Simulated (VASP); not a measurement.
A run of VASP 6.6.1:

File INCAR:

```
PREC = Accurate
ENCUT = 500
EDIFF = 1E-6
ISMEAR = 0
SIGMA = 0.2
LREAL = False
LASPH = True
NELM = 120
ALGO = Normal
ISIF = 2
LWAVE = False
LCHARG = True
GGA = PE
LELF = True
LVHAR = True
NBANDS = 35
GGA_COMPAT = False
```

File KPOINTS:

```
Automatic mesh
0
Gamma
  3 3 3
```

POSCAR

```
Sn3Te2
1.0
    5.8119203224      0.0000000000      0.0000000000
    0.0000000000      5.8119203224      0.0000000000
    0.0000000000      0.0000000000      5.8119203224
Sn Te
3 2
Direct
    0.0000000000      0.5000000000      0.5000000000
    0.5000000000      0.0000000000      0.5000000000
    0.5000000000      0.5000000000      0.0000000000
    0.5000000000      0.5000000000      0.5000000000
    0.0000000000      0.0000000000      0.0000000000
```

Potentials or basis: VASP PAW PBE potentials, release 64 (Sn_d, Te).

Launch:

```bash
$ cat potpaw_PBE.64/Sn_d/POTCAR potpaw_PBE.64/Te/POTCAR > POTCAR
$ mpirun -np 1 vasp_std > vasp.out
```

Hardware: 1 thread of Intel Xeon 8481C (shared host).

Q: Estimate the wall time of this run.

A: It took 25 s on 1 thread of Intel Xeon 8481C, with other jobs on the host, peak memory 0.25 GiB. Counts: scf iterations 14, k points 4.
